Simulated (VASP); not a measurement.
# CsPbCl3 (Pm-3m) in VASP: single point with PBE

Aim: the single point of CsPbCl3 with PBE.

All numbers are computed with VASP 6.6.1; they aren't measurements. Logs are shortened: lines on timing, memory, paths and dates and some standing lists are left out, and cuts for length are marked.

**1. The cell of the first run**

It takes space group Pm-3m (No. 221, cubic). The conventional cell has a = 5.605 Å, b = 5.605 Å, c = 5.605 Å, α = 90.00°, β = 90.00°, γ = 90.00°. Cs (site symmetry m-3m) has 12 Cl at 3.96 Å and 8 Pb at 4.85 Å within 5.2 Å. Pb (site symmetry m-3m) has 6 Cl at 2.80 Å within 3.7 Å. Cl (site symmetry 4/mmm) has 2 Pb at 2.80 Å within 3.7 Å.

**2. Single point, PBE**

Contents of INCAR:

```
PREC = Accurate
ENCUT = 500
EDIFF = 1E-6
ISMEAR = 0
SIGMA = 0.01
LREAL = False
LASPH = True
NELM = 120
ALGO = Normal
ISIF = 2
LWAVE = False
LCHARG = False
GGA = PE
NBANDS = 30
GGA_COMPAT = False
```

Contents of KPOINTS:

```
regular mesh
0
Gamma
  4 4 4
```

Contents of POSCAR:

```
CsPbCl3
1.0
    5.6050000000      0.0000000000      0.0000000000
    0.0000000000      5.6050000000      0.0000000000
    0.0000000000      0.0000000000      5.6050000000
Cs Pb Cl
1 1 3
Direct
    0.0000000000      0.0000000000      0.0000000000
    0.5000000000      0.5000000000      0.5000000000
    0.5000000000      0.5000000000      0.0000000000
    0.0000000000      0.5000000000      0.5000000000
    0.5000000000      0.0000000000      0.5000000000
```

Potentials or basis: VASP PAW PBE potentials, release 64 (Cs_sv, Pb_d, Cl).

The run is started by

```bash
$ cat potpaw_PBE.64/Cs_sv/POTCAR potpaw_PBE.64/Pb_d/POTCAR potpaw_PBE.64/Cl/POTCAR > POTCAR
$ mpirun -np 1 vasp_std > vasp.out
```

OUTCAR:

```text
PREC = Accurate
   ENCUT = 500
   EDIFF = 1E-6
   ISMEAR = 0
   LREAL = False
   LASPH = True
   NELM = 120
   ISIF = 2
   GGA = PE

 ion  position               nearest neighbor table
   1  0.000  0.000  0.000-
   2  0.500  0.500  0.500-   3 2.80   4 2.80   5 2.80   3 2.80   5 2.80   4 2.80
   3  0.500  0.500  0.000-   2 2.80   2 2.80
   4  0.000  0.500  0.500-   2 2.80   2 2.80
   5  0.500  0.000  0.500-   2 2.80   2 2.80

  LATTYP: Found a simple cubic cell.
 ALAT       =     5.6050000000

  Lattice vectors:

 A1 = (   5.6050000000,   0.0000000000,   0.0000000000)
 A2 = (   0.0000000000,   5.6050000000,   0.0000000000)
 A3 = (   0.0000000000,   0.0000000000,   5.6050000000)

Analysis of symmetry for initial positions (statically):
=====================================================================
 Subroutine PRICEL returns:
 Original cell was already a primitive cell.

 Routine SETGRP: Setting up the symmetry group for a
 simple cubic supercell.

 Subroutine GETGRP returns: Found 48 space group operations
 (whereof 48 operations were pure point group operations)
 out of a pool of 48 trial point group operations.

The static configuration has the point symmetry O_h .

Analysis of symmetry for dynamics (positions and initial velocities):
=====================================================================
 Subroutine PRICEL returns:
 Original cell was already a primitive cell.

 Routine SETGRP: Setting up the symmetry group for a
 simple cubic supercell.

 Subroutine GETGRP returns: Found 48 space group operations
 (whereof 48 operations were pure point group operations)
 out of a pool of 48 trial point group operations.

The dynamic configuration has the point symmetry O_h .

 Subroutine INISYM returns: Found 48 space group operations
 (whereof 48 operations are pure point group operations),
 and found     1 'primitive' translations

----------------------------------------------------------------------------------------

                                     Primitive cell

  volume of cell :     176.0868

  direct lattice vectors                    reciprocal lattice vectors
     5.605000000  0.000000000  0.000000000     0.178412132  0.000000000  0.000000000
     0.000000000  5.605000000  0.000000000     0.000000000  0.178412132  0.000000000
[... 74 lines left out ...]
   ENCUT  =  500.0 eV  36.75 Ry    6.06 a.u.  10.22 10.22 10.22*2*pi/ulx,y,z
   NELM   =    120;   NELMIN=  2; NELMDL= -5     # of ELM steps
   EDIFF  = 0.1E-05   stopping-criterion for ELM
   LREAL  =      F    real-space projection
   EDIFFG = 0.1E-04   stopping-criterion for IOM
   NSW    =      0    number of steps for IOM
   IBRION =     -1    ionic relax: 0-MD 1-quasi-New 2-CG
   NFREE  =      0    steps in history (QN), initial steepest desc. (CG)
   ISIF   =      2    stress and relaxation
   ISYM   =      2    0-nonsym 1-usesym 2-fastsym
   POTIM  = 0.5000    time-step for ionic-motion
   TEBEG  =    0.0;   TEEND  =   0.0 temperature during run
   PSTRESS=    0.0 pullay stress
   NELECT =      44.0000    total number of electrons
   NUPDOWN=      -1.0000    fix difference up-down
   EMIN   =  10.00;   EMAX   =-10.00  energy-range for DOS
   EFERMI =   0.00;   METHOD = LEGACY
   ISMEAR =     0;   SIGMA  =   0.01  broadening in eV -4-tet -1-fermi 0-gaus
   EFERMI_NEDOS =   21; number of points for ismear=-14 and -15
   IALGO  =     38    algorithm
   IMIX   =      4    mixing-type and parameters
     AMIX     =   0.40;   BMIX     =  1.00
     AMIX_MAG =   1.60;   BMIX_MAG =  1.00
  volume/ion in A,a.u.               =      35.22       237.66
  Fermi-wavevector in a.u.,A,eV,Ry     =   1.031138  1.948568 14.466333  1.063245
  Thomas-Fermi vector in A             =   2.165271
   LORBIT       =      0    0 simple, 1 ext, 2 COOP (PROOUT), +10 PAW based schemes
   GGA     = PE    functional components
   LHFCALC =     F    Hartree Fock is set to
   AEXX    =    0.0000 exact exchange contribution
   IVDW    =     0    specifies the selected vdW correction
   LEPSILON=     F    determine dielectric tensor
   LRPA    =     F    only Hartree local field effects (RPA)
 non-spin polarized calculation
 Gauss-broadening in eV      SIGMA  =   0.01
  energy-cutoff  :      500.00
  volume of cell :      176.09
 maximum number of plane-waves:      4492
 NGX is ok and might be reduce to    42

 number of electron      44.0000004 magnetization

 Free energy of the ion-electron system (eV)
  ---------------------------------------------------
  ext. energy  EPLUGINS =         0.00000000
  ---------------------------------------------------
  free energy    TOTEN  =       -17.47818109 eV

  energy without entropy =      -17.47818109  energy(sigma->0) =      -17.47818109

 E-fermi :   1.8793     XC(G=0):  -7.8202

 val. band max:        1.8089371788   @ k =   0.5000   0.5000   0.5000
 cond. band min:       3.7448824527   @ k =   0.5000   0.5000   0.5000
 fundamental gap:      1.9359452739
 Fermi energy:         1.8793454213

 k-point     1 :       0.0000    0.0000    0.0000
  band No.  band energies     occupation
      1     -19.5652      2.00000
      2     -15.0188      2.00000
      3     -15.0188      2.00000
      4     -14.7738      2.00000
      5     -14.7738      2.00000
      6     -14.7738      2.00000
[... 319 lines left out ...]
     29       7.3658      0.00000
     30       8.5628      0.00000

------------------------ aborting loop because EDIFF is reached ----------------------------------------

  FORCE on cell =-STRESS in cart. coord.  units (eV):
  Direction    XX          YY          ZZ          XY          YZ          ZX
  --------------------------------------------------------------------------------------
  -------------------------------------------------------------------------------------
  Total        1.9788988      1.9788988      1.9788988     -0.0000000      0.0000000      0.0000000
  in kB       18.0055884     18.0055884     18.0055884     -0.0000000      0.0000000      0.0000000
  external PRESSURE =      18.0055884 kB  Pullay stress =       0.0000000 kB

 VOLUME and BASIS-vectors are now :
 -----------------------------------------------------------------------------
  energy-cutoff  :      500.00
  volume of cell :      176.09
      direct lattice vectors                 reciprocal lattice vectors
     5.605000000  0.000000000  0.000000000     0.178412132  0.000000000  0.000000000
     0.000000000  5.605000000  0.000000000     0.000000000  0.178412132  0.000000000
     0.000000000  0.000000000  5.605000000     0.000000000  0.000000000  0.178412132

 POSITION                                       TOTAL-FORCE (eV/Angst)
 -----------------------------------------------------------------------------------
      0.00000      0.00000      0.00000         0.000000      0.000000      0.000000
      2.80250      2.80250      2.80250         0.000000      0.000000      0.000000
      2.80250      2.80250      0.00000         0.000000      0.000000      0.000000
      0.00000      2.80250      2.80250         0.000000      0.000000      0.000000
      2.80250      0.00000      2.80250         0.000000      0.000000      0.000000
 -----------------------------------------------------------------------------------
    total drift:                                0.000000     -0.000000     -0.000000

  FREE ENERGIE OF THE ION-ELECTRON SYSTEM (eV)
  ---------------------------------------------------
  free  energy   TOTEN  =       -17.4781810934 eV

  energy  without entropy=      -17.4781810934  energy(sigma->0) =      -17.47818109
```

OSZICAR:

```text
N       E                     dE             d eps       ncg     rms          rms(c)
DAV:   1     0.396556068548E+03    0.39656E+03   -0.18873E+04   600   0.130E+03
DAV:   2     0.287564255645E+02   -0.36780E+03   -0.35112E+03   716   0.306E+02
DAV:   3    -0.163433279171E+02   -0.45100E+02   -0.44536E+02   732   0.119E+02
DAV:   4    -0.182670308359E+02   -0.19237E+01   -0.19173E+01   794   0.297E+01
DAV:   5    -0.183309837447E+02   -0.63953E-01   -0.63940E-01   788   0.473E+00    0.539E+00
DAV:   6    -0.175035038652E+02    0.82748E+00   -0.14541E+00   858   0.121E+01    0.350E+00
DAV:   7    -0.174647280936E+02    0.38776E-01   -0.59227E-01   880   0.441E+00    0.191E+00
DAV:   8    -0.174796645163E+02   -0.14936E-01   -0.77919E-02   852   0.226E+00    0.270E-01
DAV:   9    -0.174775816925E+02    0.20828E-02   -0.16378E-02   894   0.104E+00    0.131E-01
DAV:  10    -0.174781089728E+02   -0.52728E-03   -0.18281E-03   710   0.241E-01    0.578E-02
DAV:  11    -0.174781788727E+02   -0.69900E-04   -0.18462E-04   834   0.114E-01    0.123E-02
DAV:  12    -0.174781809856E+02   -0.21129E-05   -0.29283E-05   812   0.617E-02    0.404E-03
DAV:  13    -0.174781810934E+02   -0.10781E-06   -0.31233E-06   740   0.137E-02
   1 F= -.17478181E+02 E0= -.17478181E+02  d E =-.260540E-25
```

Run time: 42 s. Hardware: 1 thread of Intel Xeon 8481C, shared host; peak memory 0.27 GiB.

Results:

| Item | Value |
| --- | --- |
| Free energy | -17.4782 eV |
| Pressure | 1.8 GPa |
| Band gap on the k mesh | 1.94 eV |

Caveat: spin-orbit coupling is left out, which moves the levels of the heavy elements.
